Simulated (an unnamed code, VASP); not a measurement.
GaAs3: VASP beside the unnamed code

```
CELL_PARAMETERS angstrom
4.61107 0.00000 0.00000
0.00000 4.61107 0.00000
0.00000 0.00000 3.89773
ATOMIC_POSITIONS crystal
Ga 0.00000 0.00000 0.63243
As 0.50000 0.00000 0.03338
As 0.00000 0.50000 0.03338
As 0.50000 0.50000 0.35423
```

Alike in both runs: functional PBE; k mesh 4 × 4 × 4; occupations gaussian, width 0.1 eV; no spin polarisation.

The unnamed code relaxed the structure, and its values are those at the end. VASP's run is a single point on that final structure, the one shown.

```csv
,VASP,unnamed code
version,VASP 6.6.1,unnamed code
potentials or method,"VASP PAW PBE potentials, release 64 (Ga_d, As)","scalar-relativistic, plane waves, PAW"
plane-wave cutoff (eV),520,420
valence electrons in the cell,28,58
```

The unnamed code gave:

| Item | Value |
| --- | --- |
| gap on the k mesh at the Fermi level (eV) | none |
| pressure (GPa) | 0.1 |
| rms of the force components (eV/Å) | 0.009 |

Q: Estimate VASP's values.

A: gap on the k mesh at the Fermi level (eV): none; pressure (GPa): 0.2; rms of the force components (eV/Å): 0.015.

A gap of «none» marks a metal or a gap that the smearing closes. VASP's potentials hold 28 valence electrons a cell and the unnamed code's 58, so a difference there can come from the potentials and not from the codes.

The k mesh is coarse, so the values compare programs but aren't converged.

How long it took:

- unnamed code: 97 s of wall time on 1 thread of an Intel Xeon Platinum 8259CL (Skylake/Cascade Lake), started by `dft run input.yaml --threads 1 --pin off --max-ram 2560MiB --backend cpu --events-out ev --progress --plain --runs-dir out`.

Each time is that of a single run on a host shared with other jobs, which can slow it. The unnamed code's time covers its whole relaxation, of 13 steps. The unnamed code was a development build.
